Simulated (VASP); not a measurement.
Runs of VASP 6.6.1 on Pt. The structure is that of space group Fm-3m (No. 225), or close to it. The cells are those of the table. 

```csv
cell,gap on the mesh (eV),pressure (GPa)
"a = 2.800, b = 2.769, c = 2.769 Å, angles 59.3, 59.6, 59.6°, 1 atom",none,6.3
"a = 2.779, b = 2.769, c = 2.769 Å, angles 59.8, 59.9, 59.9°, 1 atom",none,6.2
"a = 2.842, b = 2.769, c = 2.769 Å, angles 58.3, 59.1, 59.1°, 1 atom",none,7.0
"a = 2.821, b = 2.769, c = 2.769 Å, angles 58.8, 59.4, 59.4°, 1 atom",none,(a)
```

Alike in all rows: task single point; level r2SCAN; potentials or basis VASP PAW PBE potentials, release 64 (Pt); no spin polarisation; k mesh 20 × 20 × 20; cutoff (eV) 520; smearing gaussian 0.15 eV.

Q: Fill in the values left out.

A: (a) 6.6.

Caveats: the cell stands under pressure; the PAW data sets were made with another functional, which shifts forces and pressure a little; spin-orbit coupling is left out, which moves the levels of the heavy elements.

A k mesh can miss the band edges, and the runs leave out spin-orbit coupling on Pt.

A gap of «none» marks levels without a gap at the run's occupations.

Timing: 4 timed runs behind this (r2SCAN single point) took 3.7 to 4.2 min of wall time each, on one MPI rank of Intel Xeon 6975P-C (Granite Rapids). Launch command: `mpirun -np 1 vasp_std > vasp.out`. The hosts were shared with other jobs.
